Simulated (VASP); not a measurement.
Runs of VASP 6.6.1 on AlN. The structure is that of space group P6_3/mmc (No. 194), or close to it. The cells are those of the table. 

| cell | gap on the mesh (eV) | pressure (GPa) |
| --- | --- | --- |
| a = 3.262, b = 3.262, c = 4.188 Å, angles 90.0, 90.0, 120.0°, 4 atoms | 3.38 | 3.4 |
| a = 3.362, b = 3.362, c = 4.188 Å, angles 90.0, 90.0, 120.0°, 4 atoms | 3.01 | -9.6 |
| a = 3.411, b = 3.411, c = 4.188 Å, angles 90.0, 90.0, 120.0°, 4 atoms | 2.85 | -14.7 |
| a = 3.312, b = 3.312, c = 4.188 Å, angles 90.0, 90.0, 120.0°, 4 atoms | 3.19 | -3.6 |
| a = 3.213, b = 3.213, c = 4.188 Å, angles 90.0, 90.0, 120.0°, 4 atoms | (b) | (a) |

Alike in all rows: task single point; level PBEsol; potentials or basis VASP PAW PBE potentials, release 64 (Al, N); no spin polarisation; k mesh 12 × 12 × 6; cutoff (eV) 600; smearing fermi-dirac 0.05 eV.

Task: Estimate the missing entries.

Result: (a) 11.7; (b) 3.58.

Caveats: the PAW data sets were made with another functional, which shifts forces and pressure a little; the cell stands under tension (at least some runs); the stress differs along the axes, from -0 to 5 GPa (at least some runs); the stress differs along the axes, from 4 to 16 GPa (at least some runs).

A k mesh can miss the band edges.

Run times: 5 timed runs behind this (PBEsol single point; inputs of 4 atoms) took 34 to 41 s of wall time each (median 36 s), on one MPI rank of Intel Xeon Platinum 8375C (Ice Lake). Launch command: `mpirun -np 1 vasp_std > vasp.out`. The hosts were shared with other jobs.
